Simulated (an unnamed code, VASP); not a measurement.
**WS2: VASP beside the unnamed code**

The input INCAR:

```
SYSTEM = WS2
PREC = Accurate
ENCUT = 600
EDIFF = 1E-6
ISMEAR = -1
SIGMA = 0.05
LREAL = .FALSE.
LASPH = .TRUE.
NELM = 60
ALGO = Normal
ISIF = 3
LWAVE = .FALSE.
LCHARG = .FALSE.
GGA = RP
IBRION = 2
NSW = 60
EDIFFG = -0.01
```

File KPOINTS:

```
regular mesh
0
G
  10 10 10
  0 0 0
```

File POSCAR:

```
WS2
1.0
    1.5790000000      0.9116360751      6.1633333333
   -1.5790000000      0.9116360751      6.1633333333
    0.0000000000     -1.8232721501      6.1633333333
W S
1 2
Direct
    0.0000000000      0.0000000000      0.0000000000
    0.5810000000      0.5810000000      0.5810000000
    0.7503000000      0.7503000000      0.7503000000
```

Contents of input.yaml:

```yaml
crystal:
  lattice:
    - [1.579, 0.9116360751, 6.1633333333]
    - [-1.579, 0.9116360751, 6.1633333333]
    - [0.0, -1.8232721501, 6.1633333333]
  atoms:
    - { symbol: W, position: [0.0, 0.0, 0.0] }
    - { symbol: S, position: [0.581, 0.581, 0.581] }
    - { symbol: S, position: [0.7503, 0.7503, 0.7503] }
hamiltonian:
  xc: rpbe
  pseudopotentials: { kind: paw }
kpoints:
  mp_grid: { grid: [10, 10, 10] }
scf:
  occupations: { method: fermi_dirac, width: 0.05 }
output:
  forces: true
  stress: true
  eigenvalues: true
  write_density: true
  write_potential: true
  elf: true
  volumetric_format: npy
relax:
  f_tol: 0.01
  max_steps: 40
  cell: { stress_tol: 0.05 }
```

Alike in both runs: task relaxation of cell and atoms; functional RPBE; k mesh 10 × 10 × 10; occupations fermi-dirac, width 0.05 eV; no spin polarisation.

|  | VASP | unnamed code |
| --- | --- | --- |
| version | VASP 6.6.1 | unnamed code |
| potentials or method | VASP PAW PBE potentials, release 64 (W_sv, S) | unnamed-code PAW |
| plane-wave cutoff (eV) | 600 | 420 |
| valence electrons in the cell | 26 | 26 |

The unnamed code gave:

```
gap on the k mesh at the Fermi level, each at its own relaxed structure (eV) : 1.81
relaxed volume (Å³/atom)                                                     : 24.03
relaxed cell length with the largest relative difference (Å)                 : 8.286
```

What did VASP give for the same quantities?

gap on the k mesh at the Fermi level, each at its own relaxed structure (eV): 1.78; relaxed volume (Å³/atom): 23.04; relaxed cell length with the largest relative difference (Å): 7.965.

VASP's potentials were made for PBE, not for RPBE.

Neither program's run includes spin-orbit coupling. Noted on VASP's run: the volume moved by over 15 %. Noted on the unnamed code's run: the volume moved by over 15 %; the plane-wave basis is chosen anew once the cell has moved, so the energies of steps on either side of that aren't comparable.

Cost of the runs:

- unnamed code: 166 s of wall time on 2 threads of an Intel Xeon at 2.7 GHz, started by `dft run input.yaml --threads 2 --pin off --max-ram 5632MiB --backend cpu --events-out ev --progress --plain --runs-dir out`.

Each time is that of a single run on a host shared with other jobs, which can slow it. The unnamed code's time covers its whole relaxation, of 13 steps. The unnamed code was a development build.
